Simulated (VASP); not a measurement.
Write the native input for VASP 6.6.1 that does the following.

- Task: single point
- Functional: PBE
- Potentials or basis: VASP PAW PBE potentials, release 64 (Al, Ni)
- Cutoff: 520 eV
- k mesh: 13 × 13 × 5
- Occupations: gaussian, width 0.15 eV
- Spin: collinear spin, ferromagnetic start
- Starting moments: [0.0, 0.0, 0.0, 0.3, 0.3, 0.3, 0.3, 0.3, 0.3, 0.3, 0.3, 0.3] μB
- Dipole correction: no
- Further INCAR settings: ALGO = Normal; EDIFF = 1e-07; NBANDS = 66

The structure of AlNi3 lies in POSCAR:

```
AlNi3
1.0
    0.0000000000     -3.5666788189      0.0000000000
    0.0000000000      0.0000000000     -3.5666788189
   10.7000364566     -0.5945653591      0.5945653591
Al Ni
3 9
Direct
   -0.1528055550      0.1528055550      0.9166500000
   -0.0416722217      0.0416722217      0.2499833333
   -0.0972388883      0.0972388883      0.5833166667
    0.4583277783      0.5416722217      0.2499833333
    0.4027611117      0.5972388883      0.5833166667
    0.3471944450      0.6528055550      0.9166500000
   -0.0138888883      0.5138888883      0.0833166667
   -0.0694555550      0.5694555550      0.4166500000
   -0.1250222217      0.6250222217      0.7499833333
    0.4861111117      0.0138888883      0.0833166667
    0.4305444450      0.0694555550      0.4166500000
    0.3749777783      0.1250222217      0.7499833333
```

This cell differs from its parent crystal: the part above a cut slid along it.

These files were run (other wordings do the same):

INCAR

```
SYSTEM = AlNi3
  ALGO = Normal
  EDIFF = 1E-7
  ENCUT = 520
  GGA = PE
  ISIF = 2
  ISMEAR = 0
  ISPIN = 2
  KPAR = 8
  LASPH = .True.
  LCHARG = .False.
  LMAXMIX = 4
  LORBIT = 11
  LREAL = .False.
  LWAVE = .False.
  MAGMOM = 0 0 0 0.3 0.3 0.3 0.3 0.3 0.3 0.3 0.3 0.3
  NBANDS = 66
  NELM = 150
  PREC = Accurate
  SIGMA = 0.15
```

KPOINTS

```
k-points
0
Gamma
  13 13 5
  0 0 0
```

Potentials or basis: VASP PAW PBE potentials, release 64 (Al, Ni).

Command:

```sh
$ cat potpaw_PBE.64/Al/POTCAR potpaw_PBE.64/Ni/POTCAR > POTCAR
$ mpirun -np 8 vasp_std > vasp.out
```

It gave:

```yaml
Pressure: 3.8 GPa
Largest_force: 2.181 eV/Å
Net_moment: 0.00 μB per cell
Valence_electrons_inside_the_program's_atomic_spheres: Al 0.83, 0.80 (each value once); Ni 9.39, 9.38, 9.46 (each value once)
```

Caveat: the cell differs from its parent crystal (the part above a cut slid along it); the stress differs along the axes, from 1 to 9 GPa; forces of over 1 eV/Å act on the atoms, so gaps and moduli don't describe the material at rest.

It took 23 min on 8 MPI ranks on Intel(R) Xeon(R) Platinum 8488C (Sapphire Rapids), on a shared host, peak memory 2.3 GiB a rank.
